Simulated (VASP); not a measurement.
Set up this calculation in VASP 6.6.1, as the native input.

```yaml
Task: relaxation of cell and atoms
Functional: PBE
Potentials_or_basis: VASP PAW PBE potentials, release 64 (La, Al, Cl)
Cutoff: 500 eV
k_mesh: 6 × 6 × 4
Occupations: gaussian, width 0.1 eV
Spin: no spin polarisation
Dipole_correction: no
Further_INCAR_settings: ALGO = Normal; EDIFF = 1e-07; IBRION = 2; EDIFFG = -0.04; NSW = 90; ISIF = 3
```

The structure of LaAl2Cl lies in POSCAR:

```
LaAl2Cl
1.0
    4.6012218500      0.0000000000      0.0000000000
   -2.3006109300      3.9847750100      0.0000000000
    0.0000000000      0.0000000000      4.7866015400
La Al Cl
1 2 1
Direct
    0.0000000000      0.0000000000      0.0000000000
    0.3333333300      0.6666666700      0.5000000000
    0.6666666700      0.3333333300      0.5000000000
    0.0000000000      0.0000000000      0.5000000000
```

The cell was generated, and may not be a known phase.

The input as run:

INCAR

```
SYSTEM = LaAl2Cl
ALGO = Normal ; EDIFF = 1E-7
EDIFFG = -0.04 ; ENCUT = 500
GGA = PE ; GGA_COMPAT = .False.
IBRION = 2 ; ISIF = 3
ISMEAR = 0 ; LASPH = .True.
LCHARG = .False. ; LMAXMIX = 6
LREAL = .False. ; LWAVE = .False.
NELM = 200 ; NELMIN = 4
NSW = 90 ; PREC = Accurate
SIGMA = 0.1
```

KPOINTS

```
k-points
0
Gamma
  6 6 4
  0 0 0
```

Potentials or basis: VASP PAW PBE potentials, release 64 (La, Al, Cl).

Run with:

```sh
$ cat potpaw_PBE.64/La/POTCAR potpaw_PBE.64/Al/POTCAR potpaw_PBE.64/Cl/POTCAR > POTCAR
$ mpirun -np 1 vasp_std > vasp.out
```

It gave:

| Item | Value |
| --- | --- |
| Relaxed volume | 27.05 Å³/atom |
| Relaxed cell | a = 4.815 Å, b = 4.815 Å, c = 5.390 Å, α = 90.00°, β = 90.00°, γ = 120.00° |
| Space group after relaxing (to 0.1 Å) | P6/mmm (No. 191) |
| Energy gained by relaxing | 329.4 meV/atom |
| Ionic steps | 7 |
| Pressure after relaxing | 0.0 GPa |
| Band gap on the k mesh | zero (bands 12 and 13 overlap by 1.49 eV) |

Caveat: the volume moved by over 15 % at a fixed basis, so the end points are rough; spin-orbit coupling is left out, which moves the levels of the heavy elements.

It took 4.2 min on 1 thread of Intel Xeon 8481C, with other jobs on the host, peak memory 0.24 GiB.
